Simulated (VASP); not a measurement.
Input of a VASP 6.6.1 run:

File INCAR:

```
SYSTEM = GaN
PREC = Accurate
ENCUT = 520
EDIFF = 1E-6
ISMEAR = 0
SIGMA = 0.05
LREAL = .False.
LASPH = .True.
NELM = 120
ALGO = Normal
ISIF = 2
LWAVE = .False.
LCHARG = .False.
LDIPOL = .True.
IDIPOL = 3
DIPOL = 0.5 0.5 0.365
GGA = PE
IVDW = 12
NBANDS = 26
GGA_COMPAT = .False.
NELMDL = -8
```

KPOINTS

```
Automatic mesh
0
Gamma
  9 9 1
  0 0 0
```

File POSCAR:

```
GaN
1.0
    3.2066588447      0.0000000000      0.0000000000
   -1.6033294223      2.7770480208      0.0000000000
    0.0000000000      0.0000000000     17.5000000000
Ga N
2 2
Direct
    0.3333333333      0.6666666667      0.2571428571
    0.3333333333      0.6666666667      0.4725714286
    0.6666666667      0.3333333333      0.2571428571
    0.6666666667      0.3333333333      0.4725714286
```

Potentials or basis: VASP PAW PBE potentials, release 64 (Ga_d, N).

The run is started by

```console
$ cat potpaw_PBE.64/Ga_d/POTCAR potpaw_PBE.64/N/POTCAR > POTCAR
$ mpirun -np 1 vasp_std > vasp.out
```

**Question.** Estimate the dispersion energy per atom.

**Answer.** -0.125 eV.

**Question.** Estimate the largest force.

**Answer.** 0.062 eV/Å.

**Question.** Estimate the band gap on the k mesh.

**Answer.** 1.61 eV (least direct gap 2.10 eV).

Forces on the atoms (eV/Å):
```
Ga   0.000  0.000  0.011
Ga   0.000  0.000 -0.011
N    0.000  0.000 -0.062
N    0.000  0.000  0.062
```

Cost: the PBE+D3(BJ) single point behind this (4 atoms in its input) took 70 s (wall time) on one MPI rank of Intel Xeon (Emerald Rapids). The host was shared, so the time is rough.
